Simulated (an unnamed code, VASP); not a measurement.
# Ti2Al: VASP beside the unnamed code

Contents of INCAR:

```
SYSTEM = Ti2Al
PREC     = Accurate       ! precision mode
ENCUT    = 550            ! plane-wave cutoff, eV
EDIFF    = 1E-7           ! SCF threshold, eV
ISMEAR   = 0              ! smearing method
SIGMA    = 0.1            ! smearing width, eV
LREAL    = .FALSE.        ! projectors in reciprocal space
LASPH    = .TRUE.         ! aspherical terms in the spheres
NELM     = 120            ! most SCF steps
ALGO     = Normal         ! electronic algorithm
ISIF     = 3              ! what is computed and relaxed
LWAVE    = .FALSE.        ! write WAVECAR
LCHARG   = .FALSE.        ! write CHGCAR
GGA      = PE             ! functional
IBRION   = 2              ! ionic algorithm
NSW      = 90             ! ionic steps
EDIFFG   = -0.04          ! ionic threshold
GGA_COMPAT= .FALSE.      
NELMIN   = 4            
KPAR     = 8
```

KPOINTS

```
Automatic mesh
0
G
  6 6 6
  0 0 0
```

POSCAR

```
Ti2Al
1.0
    4.1621102400      0.0000000000      0.0000000000
   -2.0810551200      3.6044932000      0.0000000000
    0.0000000000      0.0000000000      2.8906563700
Ti Al
2 1
Direct
    0.3333333300      0.6666666700      0.4300000100
    0.6666666700      0.3333333300      0.5699999900
    0.0000000000      0.0000000000      0.0000000000
```

Input for the unnamed code:

```yaml
crystal:
  lattice:
    - [4.16211024, 0.0, 0.0]
    - [-2.08105512, 3.6044932, 0.0]
    - [0.0, 0.0, 2.89065637]
  atoms:
    - { symbol: Ti, position: [0.33333333, 0.66666667, 0.43000001] }
    - { symbol: Ti, position: [0.66666667, 0.33333333, 0.56999999] }
    - { symbol: Al, position: [0.0, 0.0, 0.0] }
basis:
  ecutwfc: 420
kpoints:
  mp_grid: { grid: [6, 6, 6] }
hamiltonian:
  xc: pbe
scf:
  occupations: { method: gaussian, width: 0.1 }
  lower_state_search: "off"
output:
  forces: true
  stress: true
  eigenvalues: true
relax:
  adjacent_minimum: "off"
  f_tol: 0.04
  max_steps: 70
  cell: { stress_tol: 0.4 }
```

Change from the starting cell: species swapped into the SmCd2 type (P-3m1, No. 164).

Alike in both runs: task relaxation of cell and atoms; functional PBE; k mesh 6 × 6 × 6; occupations gaussian, width 0.1 eV; no spin polarisation.

```csv
,VASP,unnamed code
version,VASP 6.6.1,unnamed code
potentials or method,"VASP PAW PBE potentials, release 64 (Ti_sv, Al)","scalar-relativistic, plane waves, PAW"
plane-wave cutoff (eV),550,420
valence electrons in the cell,27,27
```

|  | VASP | unnamed code | unnamed code less VASP |
| --- | --- | --- | --- |
| gap on the k mesh at the Fermi level, each at its own relaxed structure (eV) | none | none | - |
| relaxed volume (Å³/atom) | 16.27 | 16.26 | -0.013 |
| relaxed length of the cell vector where the two differ most in proportion (Å) | 2.725 | 2.729 | +0.0036 |

A gap of «none» marks a metal or a gap that the smearing closes.

The k mesh is coarse, so the values compare programs but aren't converged.

How long it took:

- unnamed code: 35 s of wall time on 1 thread of an Intel Xeon at 2.5 GHz (Skylake/Cascade Lake), started by `dft run input.yaml --threads 1 --pin off --max-ram 2560MiB --backend cpu --events-out ev --progress --plain --runs-dir out`.

Each time is that of a single run on a host shared with other jobs, which can slow it. The unnamed code's time covers its whole relaxation, of 8 steps. The unnamed code was a development build.
